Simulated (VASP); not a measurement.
# Sn4C (Pm-3m) in VASP: single point with PBE

Aim: the single point of Sn4C with PBE.

Everything below comes from runs of VASP 6.6.1. Logs are shortened: lines on timing, memory, paths and dates and some standing lists are left out, and cuts for length are marked.

## Step 1: The cell of the first run

The structure is cubic, space group Pm-3m (No. 221). The conventional cell has a = 4.920 Å, b = 4.920 Å, c = 4.920 Å, α = 90.00°, β = 90.00°, γ = 90.00°. Within 3.2 Å of Sn (site symmetry 4/mmm) lie 2 C at 2.46 Å. Sn (site symmetry m-3m) has 12 Sn at 3.48 Å and 8 C at 4.26 Å within 4.6 Å. Within 3.2 Å of C (site symmetry m-3m) lie 6 Sn at 2.46 Å.

## Step 2: Single point, PBE

File INCAR:

```
PREC = Accurate ; ENCUT = 600
EDIFF = 1E-6 ; ISMEAR = 0
SIGMA = 0.2 ; LREAL = False
LASPH = True ; NELM = 120
ALGO = Normal ; ISIF = 2
LWAVE = False ; LCHARG = False
GGA = PE ; NBANDS = 38
GGA_COMPAT = False
```

File KPOINTS:

```
Automatic mesh
0
Gamma
  3 3 3
```

File POSCAR:

```
Sn4C
1.0
    4.9200000000      0.0000000000      0.0000000000
    0.0000000000      4.9200000000      0.0000000000
    0.0000000000      0.0000000000      4.9200000000
Sn C
4 1
Direct
    0.0000000000      0.5000000000      0.5000000000
    0.5000000000      0.0000000000      0.5000000000
    0.5000000000      0.5000000000      0.0000000000
    0.0000000000      0.0000000000      0.0000000000
    0.5000000000      0.5000000000      0.5000000000
```

Potentials or basis: VASP PAW PBE potentials, release 64 (Sn_d, C).

The run is started by

```bash
cat potpaw_PBE.64/Sn_d/POTCAR potpaw_PBE.64/C/POTCAR > POTCAR
mpirun -np 1 vasp_std > vasp.out
```

OUTCAR:

```text
PREC = Accurate
   ENCUT = 600
   EDIFF = 1E-6
   ISMEAR = 0
   LREAL = False
   LASPH = True
   NELM = 120
   ISIF = 2
   GGA = PE

 ion  position               nearest neighbor table
   1  0.000  0.500  0.500-   5 2.46   5 2.46   4 3.48   2 3.48   3 3.48   4 3.48   2 3.48   4 3.48
                             4 3.48   2 3.48   3 3.48   3 3.48   3 3.48   2 3.48
   2  0.500  0.000  0.500-   5 2.46   5 2.46   4 3.48   1 3.48   3 3.48   4 3.48   1 3.48   3 3.48
                             3 3.48   3 3.48   1 3.48   4 3.48   4 3.48   1 3.48
   3  0.500  0.500  0.000-   5 2.46   5 2.46   4 3.48   1 3.48   1 3.48   2 3.48   2 3.48   2 3.48
                             4 3.48   2 3.48   1 3.48   4 3.48   1 3.48   4 3.48
   4  0.000  0.000  0.000-   1 3.48   2 3.48   3 3.48   1 3.48   2 3.48   1 3.48   3 3.48   1 3.48
                             2 3.48   3 3.48   2 3.48   3 3.48
   5  0.500  0.500  0.500-   1 2.46   2 2.46   3 2.46   3 2.46   2 2.46   1 2.46

  LATTYP: Found a simple cubic cell.
 ALAT       =     4.9200000000

  Lattice vectors:

 A1 = (   4.9200000000,   0.0000000000,   0.0000000000)
 A2 = (   0.0000000000,   4.9200000000,   0.0000000000)
 A3 = (   0.0000000000,   0.0000000000,   4.9200000000)

Analysis of symmetry for initial positions (statically):
=====================================================================
 Subroutine PRICEL returns:
 Original cell was already a primitive cell.

 Routine SETGRP: Setting up the symmetry group for a
 simple cubic supercell.

 Subroutine GETGRP returns: Found 48 space group operations
 (whereof 48 operations were pure point group operations)
 out of a pool of 48 trial point group operations.

The static configuration has the point symmetry O_h .

Analysis of symmetry for dynamics (positions and initial velocities):
=====================================================================
 Subroutine PRICEL returns:
 Original cell was already a primitive cell.

 Routine SETGRP: Setting up the symmetry group for a
 simple cubic supercell.

 Subroutine GETGRP returns: Found 48 space group operations
 (whereof 48 operations were pure point group operations)
 out of a pool of 48 trial point group operations.

The dynamic configuration has the point symmetry O_h .

 Subroutine INISYM returns: Found 48 space group operations
 (whereof 48 operations are pure point group operations),
 and found     1 'primitive' translations

----------------------------------------------------------------------------------------

                                     Primitive cell

  volume of cell :     119.0955

[... 72 lines left out ...]
   NELM   =    120;   NELMIN=  2; NELMDL= -5     # of ELM steps
   EDIFF  = 0.1E-05   stopping-criterion for ELM
   LREAL  =      F    real-space projection
[... 7 lines left out ...]
   TEBEG  =    0.0;   TEEND  =   0.0 temperature during run
   PSTRESS=    0.0 pullay stress
   NELECT =      60.0000    total number of electrons
   NUPDOWN=      -1.0000    fix difference up-down
   EMIN   =  10.00;   EMAX   =-10.00  energy-range for DOS
   EFERMI =   0.00;   METHOD = LEGACY
   ISMEAR =     0;   SIGMA  =   0.20  broadening in eV -4-tet -1-fermi 0-gaus
   EFERMI_NEDOS =   21; number of points for ismear=-14 and -15
   IALGO  =     38    algorithm
   IMIX   =      4    mixing-type and parameters
     AMIX     =   0.40;   BMIX     =  1.00
     AMIX_MAG =   1.60;   BMIX_MAG =  1.00
  volume/ion in A,a.u.               =      23.82       160.74
  Fermi-wavevector in a.u.,A,eV,Ry     =   1.302647  2.461646 23.087587  1.696890
  Thomas-Fermi vector in A             =   2.433701
   LORBIT       =      0    0 simple, 1 ext, 2 COOP (PROOUT), +10 PAW based schemes
   GGA     = PE    functional components
   LHFCALC =     F    Hartree Fock is set to
   AEXX    =    0.0000 exact exchange contribution
   IVDW    =     0    specifies the selected vdW correction
   LEPSILON=     F    determine dielectric tensor
   LRPA    =     F    only Hartree local field effects (RPA)
 non-spin polarized calculation
 Gauss-broadening in eV      SIGMA  =   0.20
  energy-cutoff  :      600.00
  volume of cell :      119.10
 maximum number of plane-waves:      3998
 NGX is ok and might be reduce to    40

 number of electron      59.9999966 magnetization

 Free energy of the ion-electron system (eV)
  ---------------------------------------------------
  ext. energy  EPLUGINS =         0.00000000
  ---------------------------------------------------
  free energy    TOTEN  =       -20.02353166 eV

  energy without entropy =      -19.92469575  energy(sigma->0) =      -19.97411370

 E-fermi :   7.4249     XC(G=0): -10.3429

 val. band max:        7.1448392588   @ k =   0.3333   0.3333   0.0000
 cond. band min:       7.4704638884   @ k =   0.3333   0.3333   0.0000
 fundamental gap:      0.3256246296
 Fermi energy:         7.4249491896

 k-point     1 :       0.0000    0.0000    0.0000
  band No.  band energies     occupation
      1     -14.0746      2.00000
      2     -14.0421      2.00000
      3     -14.0421      2.00000
      4     -14.0421      2.00000
      5     -14.0330      2.00000
      6     -14.0330      2.00000
[... 153 lines left out ...]
     37      12.7995      0.00000
     38      12.7995      0.00000

------------------------ aborting loop because EDIFF is reached ----------------------------------------

  FORCE on cell =-STRESS in cart. coord.  units (eV):
  Direction    XX          YY          ZZ          XY          YZ          ZX
  --------------------------------------------------------------------------------------
  -------------------------------------------------------------------------------------
  Total       -0.0908862     -0.0908862     -0.0908862      0.0000000      0.0000000      0.0000000
  in kB       -1.2226808     -1.2226808     -1.2226808      0.0000000      0.0000000      0.0000000
  external PRESSURE =      -1.2226808 kB  Pullay stress =       0.0000000 kB

 VOLUME and BASIS-vectors are now :
 -----------------------------------------------------------------------------
  energy-cutoff  :      600.00
  volume of cell :      119.10
      direct lattice vectors                 reciprocal lattice vectors
     4.920000000  0.000000000  0.000000000     0.203252033  0.000000000  0.000000000
     0.000000000  4.920000000  0.000000000     0.000000000  0.203252033  0.000000000
     0.000000000  0.000000000  4.920000000     0.000000000  0.000000000  0.203252033

 POSITION                                       TOTAL-FORCE (eV/Angst)
 -----------------------------------------------------------------------------------
      0.00000      2.46000      2.46000         0.000000      0.000000      0.000000
      2.46000      0.00000      2.46000         0.000000      0.000000      0.000000
      2.46000      2.46000      0.00000         0.000000      0.000000      0.000000
      0.00000      0.00000      0.00000         0.000000      0.000000      0.000000
      2.46000      2.46000      2.46000         0.000000      0.000000      0.000000
 -----------------------------------------------------------------------------------
    total drift:                               -0.000000     -0.000000     -0.000000

  FREE ENERGIE OF THE ION-ELECTRON SYSTEM (eV)
  ---------------------------------------------------
  free  energy   TOTEN  =       -20.0235316568 eV

  energy  without entropy=      -19.9246957491  energy(sigma->0) =      -19.97411370
```

Run time: 21 s. Hardware: 1 thread of Intel Xeon (Emerald Rapids), shared host; peak memory 0.24 GiB.

What came out:

* Free energy: -20.0235 eV
* Pressure: -0.1 GPa
* Band gap on the k mesh: zero (bands 30 and 31 overlap by 0.52 eV)

Levels at points of the mesh, in eV from the Fermi level:
```tsv
k point	band 27	band 28	band 29	band 30	band 31	band 32	band 33	band 34
(0.00, 0.00, 0.00)	-4.66	-2.36	-0.39	-0.39	-0.39	2.06	2.06	2.06
```

Caveat: the k points lie up to 0.43 Å⁻¹ apart, too coarse for converged energies and pressures of a metal; semilocal functionals underestimate gaps, and a narrow one can read as zero; spin-orbit coupling is left out, which moves the levels of the heavy elements.

The gap in the log of VASP goes by the Fermi energy; the results here count the filled bands.